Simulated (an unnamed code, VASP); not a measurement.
**Ge2P: VASP beside the unnamed code**

File INCAR:

```
PREC = Accurate
ENCUT = 600
EDIFF = 1E-6
ISMEAR = 0
SIGMA = 0.1
LREAL = F
LASPH = T
NELM = 60
ALGO = Normal
ISIF = 3
LWAVE = F
LCHARG = F
GGA = PE
IBRION = 2
NSW = 90
EDIFFG = -0.04
```

KPOINTS

```
regular mesh
0
Gamma
  6 6 1
```

POSCAR

```
Ge2P
1.0
    3.2427079400      0.0000000000      0.0000000000
   -1.6213539700      2.8082674600      0.0000000000
    0.0000000000      0.0000000000     17.0785987100
Ge P
4 2
Direct
    0.0000000000      0.0000000000      0.3381146800
    0.0000000000      0.0000000000      0.1618853200
    0.0000000000      0.0000000000      0.8381146800
    0.0000000000      0.0000000000      0.6618853200
    0.6666666700      0.3333333300      0.2500000000
    0.3333333300      0.6666666700      0.7500000000
```

Input for the unnamed code:

```yaml
crystal:
  lattice:
    - [3.24270794, 0.0, 0.0]
    - [-1.62135397, 2.80826746, 0.0]
    - [0.0, 0.0, 17.07859871]
  atoms:
    - { symbol: Ge, position: [0.0, 0.0, 0.33811468] }
    - { symbol: Ge, position: [0.0, 0.0, 0.16188532] }
    - { symbol: Ge, position: [0.0, 0.0, 0.83811468] }
    - { symbol: Ge, position: [0.0, 0.0, 0.66188532] }
    - { symbol: P, position: [0.66666667, 0.33333333, 0.25] }
    - { symbol: P, position: [0.33333333, 0.66666667, 0.75] }
basis:
  ecutwfc: 420
kpoints:
  mp_grid: { grid: [6, 6, 1] }
hamiltonian:
  xc: pbe
scf:
  occupations: { method: gaussian, width: 0.1 }
  lower_state_search: "off"
output:
  forces: true
  stress: true
  eigenvalues: true
relax:
  adjacent_minimum: "off"
  f_tol: 0.04
  max_steps: 70
  cell: { stress_tol: 0.4 }
```

Change from the starting cell: species swapped into the TaS2 type (P6_3/mmc, No. 194).

Alike in both runs: task relaxation of cell and atoms; functional PBE; k mesh 6 × 6 × 1; occupations gaussian, width 0.1 eV; no spin polarisation.

|  | VASP | unnamed code |
| --- | --- | --- |
| version | VASP 6.6.1 | unnamed code |
| potentials or method | VASP PAW PBE potentials, release 64 (Ge_d, P) | scalar-relativistic, plane waves, PAW |
| plane-wave cutoff (eV) | 600 | 420 |
| valence electrons in the cell | 66 | 66 |

The unnamed code gave:

* gap on the k mesh at the Fermi level, each at its own relaxed structure (eV): none
* relaxed volume (Å³/atom): 26.88
* relaxed length of the cell vector where the two differ most in proportion (Å): 15.050

Estimate VASP's values.

gap on the k mesh at the Fermi level, each at its own relaxed structure (eV): none; relaxed volume (Å³/atom): 30.41; relaxed length of the cell vector where the two differ most in proportion (Å): 17.063.

A gap of «none» marks a metal or a gap that the smearing closes. One of these differences is far larger than is usual between the two programs; its cause wasn't traced.

The k mesh is coarse, so the values compare programs but aren't converged. Noted on VASP's run: the volume moved by over 15 %.

How long it took:

|  | VASP | unnamed code |
| --- | --- | --- |
| wall time | not given | 75 s |
| run on | 1 core | 1 thread |
| processor | Intel Xeon 8259CL | AMD EPYC (Zen 3) |
| launch command | `mpirun -np 1 vasp_std > vasp.out` | `dft run input.yaml --threads 1 --pin off --max-ram 2560MiB --backend cpu --events-out ev --progress --plain --runs-dir out` |

Each run was timed once on a host shared with other jobs, which can slow it. The unnamed code's time covers its whole relaxation, of 11 steps. The unnamed code was a development build. These times show the scale of the cost.
